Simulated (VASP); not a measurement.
**BeS3: single point with PBE**

Crystal: BeS3.

```
Be S
1.0
     0.00000    3.05032    3.05032
     3.05032    0.00000    3.05032
     3.05032    3.05032    0.00000
Be S
1 3
Direct
  0.00000 0.00000 0.00000
  0.50000 0.50000 0.50000
  0.25000 0.25000 0.25000
  0.75000 0.75000 0.75000
```

| Quantity | Value |
| --- | --- |
| Program | VASP 6.6.1 |
| Task | single point |
| Functional | PBE |
| Potentials or basis | VASP PAW PBE potentials, release 64 (Be, S) |
| Cutoff | 600 eV |
| k mesh | 14 × 14 × 14 |
| Occupations | gaussian, width 0.1 eV |
| Spin | no spin polarisation |
| Dipole correction | no |
| Further INCAR settings | ALGO = Normal; EDIFF = 1e-06; NBANDS = 18 |

The pressure is -0.1 GPa and the band gap on the k mesh is zero (bands 10 and 11 overlap by 1.96 eV).

Levels at points of the mesh, in eV from the Fermi level:
```tsv
k point	band 7	band 8	band 9	band 10	band 11	band 12	band 13	band 14
(0.00, 0.00, 0.00)	-4.31	-4.31	-4.31	-1.15	-1.15	-1.15	2.01	4.42
(0.50, 0.00, 0.00)	-3.97	-3.97	-1.39	0.54	0.87	0.87	3.81	3.91
(0.50, 0.50, 0.00)	-1.16	-0.44	-0.44	0.54	0.88	0.88	2.85	5.55
```

Run time: 3 min on 1 thread of Intel Xeon 8259CL, with other jobs on the host, peak memory 0.26 GiB.
